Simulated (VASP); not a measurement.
Here is a VASP 6.6.1 calculation.

Contents of INCAR:

```
ALGO = Normal ; EDIFF = 1E-8
ENCUT = 520 ; GGA = PE
IBRION = 8 ; ISIF = 2
ISMEAR = 0 ; LASPH = True
LCHARG = False ; LEPSILON = True
LREAL = False ; LWAVE = False
NBANDS = 15 ; NELM = 80
NSW = 1 ; PREC = Accurate
SIGMA = 0.01
```

File KPOINTS:

```
k-points
0
Gamma
  8 8 8
```

Contents of POSCAR:

```
CaO
1.0
    0.0000000000      2.4153706272      2.4153706272
    2.4153706272      0.0000000000      2.4153706272
    2.4153706272      2.4153706272      0.0000000000
Ca O
1 1
Direct
    0.0000000000      0.0000000000      0.0000000000
    0.5000000000      0.5000000000      0.5000000000
```

Potentials or basis: VASP PAW PBE potentials, release 64 (Ca_sv, O).

Command:

```sh
$ cat potpaw_PBE.64/Ca_sv/POTCAR potpaw_PBE.64/O/POTCAR > POTCAR
$ mpirun -np 1 vasp_std > vasp.out
```

(1) Estimate the electronic dielectric tensor (diagonal).

(2) What does it give for the Born charges (mean of the diagonal)?

(3) Predict the highest phonon frequency at Γ, LO-TO splitting left out.

## Answers

(1) 3.79.

(2) Ca +2.35; O -2.35 e.

(3) 262 cm⁻¹.

Timing: the PBE phonon run behind this took 3.6 min of wall time on one MPI rank of Intel Xeon 6975P-C (Granite Rapids). The host was shared with other jobs.
